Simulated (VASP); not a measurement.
# AlCo (P4/mmm) in VASP: single point with PBE

Aim: the single point of AlCo with PBE.

All numbers are computed with VASP 6.6.1; they aren't measurements. Logs are shortened: lines on timing, memory, paths and dates and some standing lists are left out, and cuts for length are marked.

### Step 1. The cell of the first run

It takes space group P4/mmm (No. 123, tetragonal). Conventional cell: a = 2.852 Å, b = 2.852 Å, c = 2.567 Å, α = 90.00°, β = 90.00°, γ = 90.00°. Within 3.2 Å of Al (site symmetry 4/mmm) lie 8 Co at 2.39 Å and 6 Al at 2.57 to 2.85 Å. Co (site symmetry 4/mmm) has 8 Al at 2.39 Å and 6 Co at 2.57 to 2.85 Å within 3.2 Å.

### Step 2. Single point, PBE (strain -0.1000 x Voigt [1, 0, 0, 0, 0, 0])

INCAR reads:

```
  PREC = Accurate
  ENCUT = 520
  EDIFF = 1E-6
  ISMEAR = 0
  SIGMA = 0.15
  LREAL = False
  LASPH = True
  NELM = 60
  ALGO = Fast
  ISIF = 2
  LWAVE = False
  LCHARG = False
  GGA = PE
  NBANDS = 13
```

KPOINTS reads:

```
Automatic mesh
0
Gamma
  22 22 22
```

POSCAR reads:

```
AlCo
1.0
    2.5667121685      0.0000000000      0.0000000000
    0.0000000000      2.8519024094      0.0000000000
    0.0000000000      0.0000000000      2.8519024094
Al Co
1 1
Direct
    0.0000000000      0.0000000000      0.0000000000
    0.5000000000      0.5000000000      0.5000000000
```

Potentials or basis: VASP PAW PBE potentials, release 64 (Al, Co).

Launch:

```
> cat potpaw_PBE.64/Al/POTCAR potpaw_PBE.64/Co/POTCAR > POTCAR
> mpirun -np 1 vasp_std > vasp.out
```

OUTCAR:

```text
PREC = Accurate
   ENCUT = 520
   EDIFF = 1E-6
   ISMEAR = 0
   LREAL = False
   LASPH = True
   NELM = 60
   ISIF = 2
   GGA = PE

 ion  position               nearest neighbor table
   1  0.000  0.000  0.000-   2 2.39   2 2.39   2 2.39   2 2.39   2 2.39   2 2.39   2 2.39   2 2.39

   2  0.500  0.500  0.500-   1 2.39   1 2.39   1 2.39   1 2.39   1 2.39   1 2.39   1 2.39   1 2.39

  LATTYP: Found a simple tetragonal cell.
 ALAT       =     2.8519024094
 C/A-ratio  =     0.9000000000

  Lattice vectors:

 A1 = (   0.0000000000,   2.8519024094,   0.0000000000)
 A2 = (   0.0000000000,   0.0000000000,   2.8519024094)
 A3 = (   2.5667121685,   0.0000000000,   0.0000000000)

Analysis of symmetry for initial positions (statically):
=====================================================================
 Subroutine PRICEL returns:
 Original cell was already a primitive cell.

 Routine SETGRP: Setting up the symmetry group for a
 simple tetragonal supercell.

 Subroutine GETGRP returns: Found 16 space group operations
 (whereof 16 operations were pure point group operations)
 out of a pool of 16 trial point group operations.

The static configuration has the point symmetry D_4h.

Analysis of symmetry for dynamics (positions and initial velocities):
=====================================================================
 Subroutine PRICEL returns:
 Original cell was already a primitive cell.

 Routine SETGRP: Setting up the symmetry group for a
 simple tetragonal supercell.

 Subroutine GETGRP returns: Found 16 space group operations
 (whereof 16 operations were pure point group operations)
 out of a pool of 16 trial point group operations.

The dynamic configuration has the point symmetry D_4h.

 Subroutine INISYM returns: Found 16 space group operations
 (whereof 16 operations are pure point group operations),
 and found     1 'primitive' translations

----------------------------------------------------------------------------------------

                                     Primitive cell

  volume of cell :      20.8760

  direct lattice vectors                    reciprocal lattice vectors
     2.566712169  0.000000000  0.000000000     0.389603483  0.000000000  0.000000000
     0.000000000  2.851902409  0.000000000     0.000000000  0.350643134  0.000000000
     0.000000000  0.000000000  2.851902409     0.000000000  0.000000000  0.350643134

  length of vectors
     2.566712169  2.851902409  2.851902409     0.389603483  0.350643134  0.350643134

  position of ions in fractional coordinates (direct lattice)
     0.000000000  0.000000000  0.000000000
     0.500000000  0.500000000  0.500000000

  ion indices of the primitive-cell ions
   primitive index   ion index
                 1           1
                 2           2

----------------------------------------------------------------------------------------

 KPOINTS: Automatic mesh

Automatic generation of k-mesh.
 Grid dimensions read from file:
 generate k-points for:   22   22   22

 Generating k-lattice:

  Cartesian coordinates                     Fractional coordinates (reciprocal lattice)
     0.017709249  0.000000000  0.000000000     0.045454545  0.000000000  0.000000000
     0.000000000  0.015938324  0.000000000     0.000000000  0.045454545  0.000000000
     0.000000000  0.000000000  0.015938324     0.000000000  0.000000000  0.045454545

  Length of vectors
     0.017709249  0.015938324  0.015938324

  Shift w.r.t. Gamma in fractional coordinates (k-lattice)
     0.000000000  0.000000000  0.000000000

 Subroutine IBZKPT returns following result:
 ===========================================

 Found    936 irreducible k-points:

 Following reciprocal coordinates:
            Coordinates               Weight
  0.000000  0.000000  0.000000      1.000000
  0.045455  0.000000  0.000000      2.000000
  0.090909  0.000000  0.000000      2.000000
  0.136364  0.000000  0.000000      2.000000
  0.181818  0.000000  0.000000      2.000000
  0.227273  0.000000  0.000000      2.000000
[... 16 lines left out ...]
  0.454545  0.045455  0.000000      8.000000
  0.500000  0.045455  0.000000      4.000000
 [... further k-points ...]
   k-points           NKPTS =    936   k-points in BZ     NKDIM =    936   number of bands    NBANDS=     13
   number of dos      NEDOS =    301   number of ions     NIONS =      2
   total plane-waves  NPLWV =  11520
   dimension x,y,z NGX =    20 NGY =   24 NGZ =   24
   dimension x,y,z NGXF=    40 NGYF=   48 NGZF=   48
   ions per type =               1   1
   NGX,Y,Z   is equivalent  to a cutoff of  12.95, 13.99, 13.99 a.u.
   NGXF,Y,Z  is equivalent  to a cutoff of  25.91, 27.98, 27.98 a.u.
 SYSTEM =  unknown system
   PREC   = accura    normal or accurate (medium, high low for compatibility)
   ISTART =      0    job   : 0-new  1-cont  2-samecut
   ICHARG =      2    charge: 1-file 2-atom 10-const
   ISPIN  =      1    spin polarized calculation?
   LNONCOLLINEAR =      F non collinear calculations
   LSORBIT =      F    spin-orbit coupling
   LASPH  =      T    aspherical Exc in radial PAW
   ENCUT  =  520.0 eV  38.22 Ry    6.18 a.u.   4.77  5.30  5.30*2*pi/ulx,y,z
   NELM   =     60;   NELMIN=  2; NELMDL= -5     # of ELM steps
   EDIFF  = 0.1E-05   stopping-criterion for ELM
   LREAL  =      F    real-space projection
   EDIFFG = 0.1E-04   stopping-criterion for IOM
   NSW    =      0    number of steps for IOM
   IBRION =     -1    ionic relax: 0-MD 1-quasi-New 2-CG
   NFREE  =      0    steps in history (QN), initial steepest desc. (CG)
   ISIF   =      2    stress and relaxation
   ISYM   =      2    0-nonsym 1-usesym 2-fastsym
   POTIM  = 0.5000    time-step for ionic-motion
   TEBEG  =    0.0;   TEEND  =   0.0 temperature during run
   PSTRESS=    0.0 pullay stress
   NELECT =      12.0000    total number of electrons
   NUPDOWN=      -1.0000    fix difference up-down
   EMIN   =  10.00;   EMAX   =-10.00  energy-range for DOS
   EFERMI =   0.00;   METHOD = LEGACY
   ISMEAR =     0;   SIGMA  =   0.15  broadening in eV -4-tet -1-fermi 0-gaus
   EFERMI_NEDOS =   21; number of points for ismear=-14 and -15
   IALGO  =     68    algorithm
   IMIX   =      4    mixing-type and parameters
     AMIX     =   0.40;   BMIX     =  1.00
     AMIX_MAG =   1.60;   BMIX_MAG =  1.00
  volume/ion in A,a.u.               =      10.44        70.44
  Fermi-wavevector in a.u.,A,eV,Ry     =   1.361193  2.572282 25.209510  1.852847
  Thomas-Fermi vector in A             =   2.487790
   LORBIT       =      0    0 simple, 1 ext, 2 COOP (PROOUT), +10 PAW based schemes
   GGA     = PE    functional components
   LHFCALC =     F    Hartree Fock is set to
   AEXX    =    0.0000 exact exchange contribution
   IVDW    =     0    specifies the selected vdW correction
   LEPSILON=     F    determine dielectric tensor
   LRPA    =     F    only Hartree local field effects (RPA)
 non-spin polarized calculation
 RMM-DIIS sequential band-by-band and
 Gauss-broadening in eV      SIGMA  =   0.15
  energy-cutoff  :      520.00
  volume of cell :       20.88
 maximum number of plane-waves:       578
 NGX is ok and might be reduce to    20
   NGX =  9   NGY = 11   NGZ = 11

 number of electron      11.9999999 magnetization

 Free energy of the ion-electron system (eV)
  ---------------------------------------------------
  ext. energy  EPLUGINS =         0.00000000
  ---------------------------------------------------
  free energy    TOTEN  =       -11.70285359 eV

  energy without entropy =      -11.69006226  energy(sigma->0) =      -11.69645792

 E-fermi :  11.9182     XC(G=0): -12.7760

 val. band max:       11.9165528658   @ k =   0.0455   0.5000   0.1818
 cond. band min:      11.9186765661   @ k =   0.5000   0.4545   0.0455
 fundamental gap:      0.0021237003
 Fermi energy:        11.9181762700

 k-point     1 :       0.0000    0.0000    0.0000
  band No.  band energies     occupation
      1       0.2229      2.00000
      2       8.4680      2.00000
      3       8.6766      2.00000
      4      10.7762      2.00000
      5      11.2931      2.00000
      6      11.2931      2.00000
      7      17.1947      0.00000
      8      17.1947      0.00000
      9      20.7992      0.00000
     10      21.1704      0.00000
     11      21.5120      0.00000
     12      29.7105      0.00000
     13      33.3108      0.00000

 k-point     2 :       0.0455    0.0000    0.0000
  band No.  band energies     occupation
      1       0.2713      2.00000
      2       8.4854      2.00000
      3       8.6891      2.00000
      4      10.7808      2.00000
      5      11.2532      2.00000
      6      11.2532      2.00000
      7      17.2679      0.00000
      8      17.2679      0.00000
      9      20.2069      0.00000
     10      20.7971      0.00000
     11      22.3180      0.00000
     12      29.9765      0.00000
     13      33.3126      0.00000

 k-point     3 :       0.0909    0.0000    0.0000
  band No.  band energies     occupation
      1       0.4159      2.00000
      2       8.5365      2.00000
      3       8.7219      2.00000
      4      10.7946      2.00000
      5      11.1408      2.00000
      6      11.1408      2.00000
      7      17.4805      0.00000
      8      17.4805      0.00000
      9      19.0028      0.00000
     10      20.7909      0.00000
     11      23.0882      0.00000
     12      30.7363      0.00000
     13      33.3412      0.00000
[... 305 lines left out ...]
 k-point    23 :       0.4545    0.0455    0.0000
  band No.  band energies     occupation
      1       4.6421      2.00000
      2       6.3787      2.00000
      3       9.4154      2.00000
      4       9.8518      2.00000
      5       9.8598      2.00000
      6      10.9883      2.00000
      7      13.0682      0.00000
      8      20.4814      0.00000
      9      21.7610      0.00000
     10      22.0136      0.00000
     11      24.8567      0.00000
     12      24.9733      0.00000
     13      27.9679      0.00000

 k-point    24 :       0.5000    0.0455    0.0000
  band No.  band energies     occupation
      1       5.1820      2.00000
      2       5.8362      2.00000
      3       9.4395      2.00000
      4       9.8274      2.00000
      5       9.8366      2.00000
      6      10.9933      2.00000
      7      13.0319      0.00000
      8      20.5315      0.00000
      9      21.9300      0.00000
     10      22.3056      0.00000
     11      24.5843      0.00000
     12      24.6268      0.00000
     13      28.6780      0.00000

 [... further k-points ...]

------------------------ aborting loop because EDIFF is reached ----------------------------------------

  FORCE on cell =-STRESS in cart. coord.  units (eV):
  Direction    XX          YY          ZZ          XY          YZ          ZX
  --------------------------------------------------------------------------------------
  -------------------------------------------------------------------------------------
  Total        6.0162224      1.9385238      1.9385238      0.0000000      0.0000000     -0.0000000
  in kB      461.7298732    148.7768071    148.7768071      0.0000000      0.0000000     -0.0000000
  external PRESSURE =     253.0944958 kB  Pullay stress =       0.0000000 kB

 VOLUME and BASIS-vectors are now :
 -----------------------------------------------------------------------------
  energy-cutoff  :      520.00
  volume of cell :       20.88
      direct lattice vectors                 reciprocal lattice vectors
     2.566712169  0.000000000  0.000000000     0.389603483  0.000000000  0.000000000
     0.000000000  2.851902409  0.000000000     0.000000000  0.350643134  0.000000000
     0.000000000  0.000000000  2.851902409     0.000000000  0.000000000  0.350643134

 POSITION                                       TOTAL-FORCE (eV/Angst)
 -----------------------------------------------------------------------------------
      0.00000      0.00000      0.00000         0.000000      0.000000      0.000000
      1.28336      1.42595      1.42595         0.000000      0.000000      0.000000
 -----------------------------------------------------------------------------------
    total drift:                               -0.000000      0.000000      0.000000

  FREE ENERGIE OF THE ION-ELECTRON SYSTEM (eV)
  ---------------------------------------------------
  free  energy   TOTEN  =       -11.7028535851 eV

  energy  without entropy=      -11.6900622597  energy(sigma->0) =      -11.69645792
```

It took 2.6 min on 1 thread of AMD EPYC 9R45 (Zen 5), shared host; peak memory 0.34 GiB.

What came out:

- Free energy: -11.7029 eV
- Pressure: 25.3 GPa
- Band gap on the k mesh: zero (bands 6 and 7 overlap by 2.79 eV)

Stress tensor (GPa, compression positive):
```
46.17  0.00  0.00
 0.00 14.88  0.00
 0.00  0.00 14.88
```

Caveat: the cell differs from its parent crystal (strain -0.1000 x Voigt [1, 0, 0, 0, 0, 0]); the stress differs along the axes, from 15 to 46 GPa; the run has no spin polarisation. Spin polarisation is off, so any magnetic state and its effect on volume and gap are missing.
